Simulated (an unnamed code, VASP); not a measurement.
# CdTe in VASP and in the unnamed code

```
Cd Te
1.0
     0.00000    3.27990    3.27990
     3.27990    0.00000    3.27990
     3.27990    3.27990    0.00000
Cd Te
1 1
Direct
  0.00000 0.00000 0.00000
  0.25000 0.25000 0.25000
```

Alike in both runs: task single point; functional PBE0; k mesh 4 × 4 × 4; no spin polarisation.

|  | VASP | unnamed code |
| --- | --- | --- |
| version | VASP 6.6.1 | unnamed code |
| potentials or method | VASP PAW PBE potentials, release 64 (Cd, Te) | plane waves, PAW |
| plane-wave cutoff (eV) | 520 | 420 |
| occupations | gaussian, width 0.01 eV | fixed |
| valence electrons in the cell | 18 | 36 |

The unnamed code gave:

```
gap on the k mesh at the Fermi level (eV) : 2.16
pressure (GPa)                            : 0.1
```

Task: Estimate VASP's values.

Result: gap on the k mesh at the Fermi level (eV): 2.12; pressure (GPa): 0.1.

VASP's potentials hold 18 valence electrons a cell and the unnamed code's 36, so a difference there can come from the potentials and not from the codes. The unnamed code's warnings: stress exchange threshold loose, stress scf threshold loose.

Spin-orbit coupling is off throughout.

Run times:

- unnamed code: 21 s of wall time on 2 threads of an Intel Xeon 6975P-C (Granite Rapids), started by `dft run input.yaml --threads 2 --pin off --max-ram 4608MiB --backend cpu --events-out ev --progress --plain --runs-dir out`.

Each time is that of a single run on a shared host, so it is rough. A run may also have computed things that aren't shown. The unnamed code was a development build. These times show the scale of the cost.
